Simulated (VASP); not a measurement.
Input of a VASP 6.6.1 run:

The input POSCAR:

```
GaGe
1.0
    0.0000000000      2.8725084922      2.8725084922
    2.8725084922      0.0000000000      2.8725084922
    2.8725084922      2.8725084922      0.0000000000
Ga Ge
1 1
Direct
    0.7500000000      0.7500000000      0.7500000000
    0.0000000000      0.0000000000      0.0000000000
```

File INCAR.step1:

```
SYSTEM = GaGe
PREC = Accurate ; ENCUT = 550
ISMEAR = 0 ; SIGMA = 0.1
LREAL = .FALSE. ; LASPH = .TRUE.
NELM = 200 ; LDAU = .TRUE.
LDAUTYPE = 2 ; LDAUL = 2 -1
LDAUU = 2.8 0 ; LDAUJ = 0 0
NBANDS = 20 ; GGA = PE
ALGO = Normal ; EDIFF = 1E-5
LWAVE = .TRUE. ; LCHARG = .FALSE.
GGA_COMPAT = .FALSE.
```

Contents of INCAR.step2:

```
SYSTEM = GaGe
PREC = Accurate ; ENCUT = 550
EDIFF = 1E-6 ; ISMEAR = 0
SIGMA = 0.1 ; LREAL = .FALSE.
LASPH = .TRUE. ; NELM = 200
ALGO = Normal ; ISIF = 2
LWAVE = .FALSE. ; LCHARG = .FALSE.
LDAU = .TRUE. ; LDAUTYPE = 2
LDAUL = 2 -1 ; LDAUU = 2.8 0
LDAUJ = 0 0 ; LDAUPRINT = 1
METAGGA = R2SCAN ; LMIXTAU = .TRUE.
NBANDS = 20 ; ISTART = 1
GGA_COMPAT = .FALSE.
```

Contents of KPOINTS:

```
regular mesh
0
G
  2 2 2
  0 0 0
```

Potentials or basis: VASP PAW PBE potentials, release 64 (Ga_d, Ge_d).

Launch:

```bash
$ cat potpaw_PBE.64/Ga_d/POTCAR potpaw_PBE.64/Ge_d/POTCAR > POTCAR
$ cp INCAR.step1 INCAR
$ mpirun -np 1 vasp_std > vasp.out
$ cp INCAR.step2 INCAR
$ mpirun -np 1 vasp_std > vasp.out
```

Task: What does it give for the band gap on the k mesh?

Result: Zero (an odd number of electrons rules out a gap without spin polarisation).

Task: Estimate the pressure.

Result: 0.9 GPa.

Eigenvalues of the final occupation matrices:
```
    site  spin  trace               eigenvalues
site 1 d     1   4.99  0.99 0.99 1.00 1.00 1.00
site 1 d     2   4.99  0.99 0.99 1.00 1.00 1.00
```

Caveat: the k points lie up to 0.95 Å⁻¹ apart, too coarse for converged energies and pressures of a metal; the PAW data sets were made with another functional, which shifts forces and pressure a little; an odd number of electrons without spin polarisation forces a metal; a magnetic or distorted state may lie lower; U without spin polarisation on a metal has little footing; the U is typed as a test and isn't derived for this compound.

Time and hardware: the r2SCAN+U single point behind this (2 atoms in its input) took 48 s on one MPI rank of Intel Xeon 8481C. The host was shared with other jobs.
